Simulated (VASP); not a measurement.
AlN, 4 atoms in the cell. Symmetry: P6_3mc, No. 186, hexagonal system. Conventional cell: a = 3.130 Å, b = 3.130 Å, c = 5.017 Å, α = 90.00°, β = 90.00°, γ = 120.00°. Al (site symmetry 3m) has 4 N at 1.90 to 1.91 Å within 2.5 Å. Within 2.5 Å of N (site symmetry 3m) lie 4 Al at 1.90 to 1.91 Å. 

- Program: VASP 6.6.1
- Task: single point
- Functional: PBE
- Potentials or basis: VASP PAW PBE potentials, release 64 (Al, N)
- Cutoff: 600 eV
- k mesh: 9 × 9 × 6
- Occupations: gaussian, width 0.02 eV
- Spin: no spin polarisation
- Dipole correction: no
- Further INCAR settings: ALGO = Normal; EDIFF = 1e-06; NBANDS = 16

Potentials or basis: VASP PAW PBE potentials, release 64 (Al, N).

Command:

```bash
$ cat potpaw_PBE.64/Al/POTCAR potpaw_PBE.64/N/POTCAR > POTCAR
$ mpirun -np 1 vasp_std > vasp.out
```

Hardware: 1 thread of Intel Xeon 8481C (shared host).

Problem. Estimate the wall time of this run.

Solution. Wall time 18 s on 1 thread of Intel Xeon 8481C, with other jobs on the host, peak memory 0.19 GiB. Counts: scf iterations 13, k points 48.
